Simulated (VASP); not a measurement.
Here is a VASP 6.6.1 calculation.

INCAR

```
SYSTEM = SnTe
PREC     = Accurate       ! precision mode
ENCUT    = 500            ! plane-wave cutoff, eV
EDIFF    = 1E-6           ! SCF threshold, eV
ISMEAR   = 0              ! smearing method
SIGMA    = 0.01           ! smearing width, eV
LREAL    = .FALSE.        ! projectors in reciprocal space
LASPH    = .TRUE.         ! aspherical terms in the spheres
NELM     = 120            ! most SCF steps
ALGO     = Normal         ! electronic algorithm
ISIF     = 2              ! what is computed and relaxed
LWAVE    = .FALSE.        ! write WAVECAR
LCHARG   = .FALSE.        ! write CHGCAR
GGA      = PE             ! functional
NBANDS   = 17             ! bands
GGA_COMPAT= .FALSE.
```

File KPOINTS:

```
regular mesh
0
G
  10 10 10
  0 0 0
```

The input POSCAR:

```
SnTe
1.0
    0.0000000000      3.2049117435      3.2049117435
    3.2049117435      0.0000000000      3.2049117435
    3.2049117435      3.2049117435      0.0000000000
Sn Te
1 1
Direct
    0.0000000000      0.0000000000      0.0000000000
    0.5000000000      0.5000000000      0.5000000000
```

Potentials or basis: VASP PAW PBE potentials, release 64 (Sn_d, Te).

Run with:

```bash
$ cat potpaw_PBE.64/Sn_d/POTCAR potpaw_PBE.64/Te/POTCAR > POTCAR
$ mpirun -np 1 vasp_std > vasp.out
```

Task: Estimate the pressure.

Result: 0.0 GPa.

Task: Estimate the band gap on the k mesh.

Result: 0.05 eV.

Caveat: semilocal functionals underestimate gaps, and a narrow one can read as zero; spin-orbit coupling is left out, which moves the levels of the heavy elements. A k mesh can miss the band edges.

Time and hardware: the PBE single point behind this (2 atoms in its input) took 37 s of wall time on one MPI rank of Intel Xeon 8481C. The host was shared, so the time is rough.
